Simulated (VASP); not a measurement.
Crystal: TeRu.

```
CELL_PARAMETERS angstrom
4.39947 0.00000 0.00000
-2.19973 3.81005 0.00000
0.00000 0.00000 7.20531
ATOMIC_POSITIONS crystal
Ru 0.66667 0.33333 0.00000
Ru 0.33333 0.66667 0.50000
Te 0.66667 0.33333 0.62520
Te 0.33333 0.66667 0.12520
```

Base run:

* Program: VASP 6.6.1
* Functional: PBE
* Potentials or basis: VASP PAW PBE potentials, release 64 (Ru_pv, Te)
* Cutoff: 500 eV
* k mesh: 5 × 5 × 3
* Occupations: gaussian, width 0.05 eV
* Spin: collinear spin, ferromagnetic start
* Starting moments: [0.56, 0.56, -0.02, -0.02] μB
* Hubbard terms: Ru d U = 1.0 eV

Its results: pressure -10.2 GPa; net moment 0.28 μB per cell; largest force 0.027 eV/Å.

The run is repeated on the same cell with these changes: spin from collinear spin, ferromagnetic start to collinear spin, zero start; moments at the start from [0.56, 0.56, -0.02, -0.02] to [0.0, 0.0, 0.0, 0.0]. What comes out?

Pressure -10.2 GPa; net moment 0.00 μB per cell; largest force 0.029 eV/Å.

Caveats: the cell stands under tension; the U is typed as a test and isn't derived for this compound; a moment this small can come from the mesh or the smearing (at least some runs).

Of two timed runs behind this (PBE+U single point; inputs of 4 atoms), the shorter took 2 min of wall time and the longer 2.4 min, on one MPI rank of Intel Xeon (Emerald Rapids). Launch command: `mpirun -np 1 vasp_std > vasp.out`. The hosts were shared, so the times are rough.
